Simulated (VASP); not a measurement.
# Al2O3 (R-3c) in VASP: further runs, part 2 of 2

VASP 6.6.1.

## (3) Single point, LDA

File INCAR:

```
SYSTEM = Al2O3
PREC     = Accurate       ! precision mode
ENCUT    = 600            ! plane-wave cutoff, eV
EDIFF    = 1E-6           ! SCF threshold, eV
ISMEAR   = 0              ! smearing method
SIGMA    = 0.02           ! smearing width, eV
LREAL    = .FALSE.        ! projectors in reciprocal space
LASPH    = .TRUE.         ! aspherical terms in the spheres
NELM     = 120            ! most SCF steps
ALGO     = Normal         ! electronic algorithm
ISIF     = 2              ! what is computed and relaxed
LWAVE    = .FALSE.        ! write WAVECAR
LCHARG   = .TRUE.         ! write CHGCAR
GGA      = CA             ! functional
LELF     = .TRUE.         ! ELF
LVHAR    = .TRUE.       
NBANDS   = 35             ! bands
GGA_COMPAT= .FALSE.
```

File KPOINTS:

```
Automatic mesh
0
G
  6 6 6
  0 0 0
```

File POSCAR:

```
Al2O3
1.0
    2.3643500267      1.3650581079      4.2967120094
   -2.3643500267      1.3650581079      4.2967120094
    0.0000000000     -2.7301162652      4.2967119936
Al O
4 6
Direct
    0.3519805804      0.3519805804      0.3519805804
    0.1480194196      0.1480194196      0.1480194196
    0.6480194196      0.6480194196      0.6480194196
    0.8519805804      0.8519805804      0.8519805804
    0.5558300462      0.9441699538      0.2500000000
    0.2500000000      0.5558300462      0.9441699538
    0.9441699538      0.2500000000      0.5558300462
    0.4441699538      0.0558300462      0.7500000000
    0.7500000000      0.4441699538      0.0558300462
    0.0558300462      0.7500000000      0.4441699538
```

Potentials or basis: VASP PAW LDA potentials, release 64 (Al, O).

Command:

```console
cat potpaw_LDA.64/Al/POTCAR potpaw_LDA.64/O/POTCAR > POTCAR
mpirun -np 1 vasp_std > vasp.out
```

OUTCAR:

```text
SYSTEM = Al2O3
   PREC = Accurate
   ENCUT = 600
   EDIFF = 1E-6
   ISMEAR = 0
   LREAL = .FALSE.
   LASPH = .TRUE.
   NELM = 120
   ISIF = 2
   GGA = CA

 ion  position               nearest neighbor table
   1  0.352  0.352  0.352-   8 1.84  10 1.84   9 1.84   6 1.95   5 1.95   7 1.95   2 2.63   3 2.77
                             3 2.77   3 2.77   2 3.20   2 3.20   2 3.20
   2  0.148  0.148  0.148-   8 1.84   9 1.84  10 1.84   7 1.95   5 1.95   6 1.95   1 2.63   4 2.77
                             4 2.77   4 2.77   1 3.20   1 3.20   1 3.20
   3  0.648  0.648  0.648-   5 1.84   7 1.84   6 1.84   9 1.95   8 1.95  10 1.95   4 2.63   1 2.77
                             1 2.77   1 2.77   4 3.20   4 3.20   4 3.20
   4  0.852  0.852  0.852-   5 1.84   6 1.84   7 1.84  10 1.95   8 1.95   9 1.95   3 2.63   2 2.77
                             2 2.77   2 2.77   3 3.20   3 3.20   3 3.20
   5  0.556  0.944  0.250-   3 1.84   4 1.84   1 1.95   2 1.95
   6  0.250  0.556  0.944-   4 1.84   3 1.84   1 1.95   2 1.95
   7  0.944  0.250  0.556-   3 1.84   4 1.84   2 1.95   1 1.95
   8  0.444  0.056  0.750-   1 1.84   2 1.84   3 1.95   4 1.95
   9  0.750  0.444  0.056-   2 1.84   1 1.84   3 1.95   4 1.95
  10  0.056  0.750  0.444-   1 1.84   2 1.84   4 1.95   3 1.95

  LATTYP: Found a trigonal (rhomboedric) cell.
 ALAT       =     5.0907041535
 COS(alpha) =     0.5685824371

  Lattice vectors:

 A1 = (   2.3643500267,   1.3650581079,   4.2967120094)
 A2 = (  -2.3643500267,   1.3650581079,   4.2967120094)
 A3 = (   0.0000000000,  -2.7301162652,   4.2967119936)

Analysis of symmetry for initial positions (statically):
=====================================================================
 Subroutine PRICEL returns:
 Original cell was already a primitive cell.

 Routine SETGRP: Setting up the symmetry group for a
 trigonal (rhombohedral) supercell.

 Subroutine GETGRP returns: Found 12 space group operations
 (whereof  6 operations were pure point group operations)
 out of a pool of 12 trial point group operations.

The static configuration has the point symmetry S_6 .
[... 161 lines left out ...]
   LRPA    =     F    only Hartree local field effects (RPA)
 non-spin polarized calculation
 Gauss-broadening in eV      SIGMA  =   0.02
  energy-cutoff  :      600.00
  volume of cell :       83.21
 maximum number of plane-waves:      2799
 NGX is ok and might be reduce to    42

 number of electron      48.0000003 magnetization

 Free energy of the ion-electron system (eV)
  ---------------------------------------------------
  ext. energy  EPLUGINS =         0.00000000
  ---------------------------------------------------
  free energy    TOTEN  =       -83.12602526 eV

  energy without entropy =      -83.12602526  energy(sigma->0) =      -83.12602526

 E-fermi :   6.1524     XC(G=0): -12.2701

 val. band max:        6.0676544506   @ k =   0.0000   0.0000   0.0000
 cond. band min:      12.5143269754   @ k =   0.0000   0.0000   0.0000
 fundamental gap:      6.4466725248
 Fermi energy:         6.1524414269

 k-point     1 :       0.0000    0.0000    0.0000
  band No.  band energies     occupation
      1     -13.1223      2.00000
      2     -10.6032      2.00000
      3     -10.2967      2.00000
      4     -10.2967      2.00000
      5      -9.9540      2.00000
      6      -9.9540      2.00000
[... 901 lines left out ...]
     34      19.3875      0.00000
     35      19.5830      0.00000

 [... further k-points ...]

------------------------ aborting loop because EDIFF is reached ----------------------------------------

  FORCE on cell =-STRESS in cart. coord.  units (eV):
  Direction    XX          YY          ZZ          XY          YZ          ZX
  --------------------------------------------------------------------------------------
  -------------------------------------------------------------------------------------
  Total        0.2999632      0.2999632      0.2045302      0.0000000      0.0000000      0.0000000
  in kB        5.7760124      5.7760124      3.9383803      0.0000000      0.0000000      0.0000000
  external PRESSURE =       5.1634684 kB  Pullay stress =       0.0000000 kB

 VOLUME and BASIS-vectors are now :
 -----------------------------------------------------------------------------
  energy-cutoff  :      600.00
  volume of cell :       83.21
      direct lattice vectors                 reciprocal lattice vectors
     2.364350027  1.365058108  4.296712009     0.211474610  0.122094923  0.077578701
    -2.364350027  1.365058108  4.296712009    -0.211474610  0.122094923  0.077578701
     0.000000000 -2.730116265  4.296711994     0.000000000 -0.244189846  0.077578699

 POSITION                                       TOTAL-FORCE (eV/Angst)
 -----------------------------------------------------------------------------------
      0.00000     -0.00000      4.53708         0.000000      0.000000     -0.001374
      0.00000     -0.00000      1.90799         0.000000     -0.000000      0.001374
      0.00000     -0.00000      8.35306         0.000000     -0.000000      0.001374
      0.00000     -0.00000     10.98215         0.000000      0.000000     -0.001374
     -0.91817      1.36506      7.51925        -0.005331      0.000000      0.000000
     -0.72309     -1.47769      7.51925         0.002666     -0.004617     -0.000000
      1.64126      0.11263      7.51925         0.002666      0.004617      0.000000
      0.91817     -1.36506      5.37089         0.005331      0.000000      0.000000
      0.72309      1.47769      5.37089        -0.002666      0.004617      0.000000
     -1.64126     -0.11263      5.37089        -0.002666     -0.004617     -0.000000
 -----------------------------------------------------------------------------------
    total drift:                                0.000000     -0.000000     -0.000000

  FREE ENERGIE OF THE ION-ELECTRON SYSTEM (eV)
  ---------------------------------------------------
  free  energy   TOTEN  =       -83.1260252585 eV

  energy  without entropy=      -83.1260252585  energy(sigma->0) =      -83.12602526
```

OSZICAR:

```text
N       E                     dE             d eps       ncg     rms          rms(c)
DAV:   1     0.237256805429E+03    0.23726E+03   -0.27770E+04  2240   0.147E+03
DAV:   2    -0.782474867061E+02   -0.31550E+03   -0.30454E+03  2843   0.303E+02
DAV:   3    -0.914994925589E+02   -0.13252E+02   -0.13206E+02  2909   0.623E+01
DAV:   4    -0.915967777916E+02   -0.97285E-01   -0.97228E-01  2816   0.614E+00
DAV:   5    -0.915976629562E+02   -0.88516E-03   -0.88496E-03  2820   0.584E-01    0.177E+01
DAV:   6    -0.833206168220E+02    0.82770E+01   -0.28608E+01  2727   0.284E+01    0.634E+00
DAV:   7    -0.832135775197E+02    0.10704E+00   -0.89225E-01  2693   0.461E+00    0.322E+00
DAV:   8    -0.831331812862E+02    0.80396E-01   -0.80470E-02  2799   0.209E+00    0.743E-01
DAV:   9    -0.831259807678E+02    0.72005E-02   -0.13690E-02  2920   0.612E-01    0.269E-01
DAV:  10    -0.831260438548E+02   -0.63087E-04   -0.50678E-04  2644   0.136E-01    0.662E-02
DAV:  11    -0.831260250891E+02    0.18766E-04   -0.12861E-04  2760   0.661E-02    0.262E-02
DAV:  12    -0.831260252585E+02   -0.16941E-06   -0.37803E-06  2713   0.131E-02
   1 F= -.83126025E+02 E0= -.83126025E+02  d E =-.818139E-12
```

Wall time 2 min (1 thread of Intel Xeon (Emerald Rapids), shared host); peak memory 0.25 GiB.

Results:

* Free energy: -83.1260 eV
* Pressure: 0.5 GPa
* Largest force: 0.005 eV/Å
* Band gap on the k mesh: 6.45 eV

Forces in eV/Å, atoms in the order of the input:
```
Al   0.000  0.000 -0.001
Al   0.000  0.000  0.001
Al   0.000  0.000  0.001
Al   0.000  0.000 -0.001
O   -0.005  0.000  0.000
O    0.003 -0.005  0.000
O    0.003  0.005  0.000
O    0.005  0.000  0.000
O   -0.003  0.005  0.000
O   -0.003 -0.005  0.000
```

Stress tensor (GPa, compression positive):
```
0.58 0.00 0.00
0.00 0.58 0.00
0.00 0.00 0.39
```
